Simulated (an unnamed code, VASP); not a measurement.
**Mg7Se: VASP beside the unnamed code**

The input INCAR:

```
SYSTEM = Mg7Se
ALGO = Normal
EDIFF = 1E-6
EDIFFG = -0.08
ENCUT = 600
GGA = PE
IBRION = 2
ISIF = 3
ISMEAR = 0
LASPH = .TRUE.
LCHARG = .FALSE.
LREAL = .FALSE.
LWAVE = .FALSE.
NELM = 60
NSW = 36
PREC = Accurate
SIGMA = 0.2
```

The input KPOINTS:

```
k-points
0
G
  3 3 4
  0 0 0
```

File POSCAR:

```
Mg7Se
1.0
    5.8300000000      0.0000000000      0.0000000000
   -2.9150000000      5.0489281000      0.0000000000
    0.0000000000      0.0000000000      4.7600000000
Mg Se
7 1
Direct
    0.5000000000      0.0000000000      0.0000000000
    0.6666600000      0.8333300000      0.5000000000
    0.6666666700      0.3333333300      0.5000000000
    0.1666700000      0.8333300000      0.5000000000
    0.0000000000      0.5000000000      0.0000000000
    0.5000000000      0.5000000000      0.0000000000
    0.1666700000      0.3333400000      0.5000000000
    0.0000000000      0.0000000000      0.0000000000
```

Input for the unnamed code:

```yaml
crystal:
  lattice:
    - [5.83, 0.0, 0.0]
    - [-2.915, 5.0489281, 0.0]
    - [0.0, 0.0, 4.76]
  atoms:
    - { symbol: Mg, position: [0.5, 0.0, 0.0] }
    - { symbol: Mg, position: [0.66666, 0.83333, 0.5] }
    - { symbol: Mg, position: [0.66666667, 0.33333333, 0.5] }
    - { symbol: Mg, position: [0.16667, 0.83333, 0.5] }
    - { symbol: Mg, position: [0.0, 0.5, 0.0] }
    - { symbol: Mg, position: [0.5, 0.5, 0.0] }
    - { symbol: Mg, position: [0.16667, 0.33334, 0.5] }
    - { symbol: Se, position: [0.0, 0.0, 0.0] }
basis:
  ecutwfc: 420
kpoints:
  mp_grid: { grid: [3, 3, 4] }
hamiltonian:
  xc: pbe
scf:
  occupations: { method: gaussian, width: 0.2 }
  lower_state_search: "off"
output:
  forces: true
  stress: true
  eigenvalues: true
relax:
  adjacent_minimum: "off"
  f_tol: 0.08
  max_steps: 16
  cell: { stress_tol: 0.8 }
```

Alike in both runs: task relaxation of cell and atoms; functional PBE; k mesh 3 × 3 × 4; occupations gaussian, width 0.2 eV; no spin polarisation.

```csv
,VASP,unnamed code
version,VASP 6.6.1,unnamed code
potentials or method,"VASP PAW PBE potentials, release 64 (Mg, Se), cutoff 600 eV","scalar-relativistic, plane waves, PAW"
valence electrons in the cell,20,86
```

|  | VASP | unnamed code | unnamed code less VASP |
| --- | --- | --- | --- |
| gap on the k mesh at the Fermi level, each at its own relaxed structure (eV) | none | none | - |
| relaxed volume (Å³/atom) | 22.27 | 22.38 | +0.115 |
| relaxed cell length with the largest relative difference (Å) | 6.148 | 6.161 | +0.0123 |

A gap of «none» marks a metal or a gap that the smearing closes. VASP's potentials hold 20 valence electrons a cell and the unnamed code's 86, so a difference there can come from the potentials and not from the codes.

The k mesh is coarse, so the values compare programs but aren't converged. Noted on VASP's run: the volume moved by over 15 %.

How long it took:

|  | VASP | unnamed code |
| --- | --- | --- |
| wall time | not given | 21 s |
| run on | 1 core | 1 thread |
| processor | Intel Xeon 6975P-C (Granite Rapids) | Intel Xeon 6975P-C (Granite Rapids) |
| launch command | `mpirun -np 1 vasp_std > vasp.out` | `dft run input.yaml --threads 1 --pin off --max-ram 2560MiB --backend cpu --events-out ev --progress --plain --runs-dir out` |

Each time is that of a single run on a shared host, so it is rough. The unnamed code's time covers its whole relaxation, of 7 steps. The unnamed code was a development build.
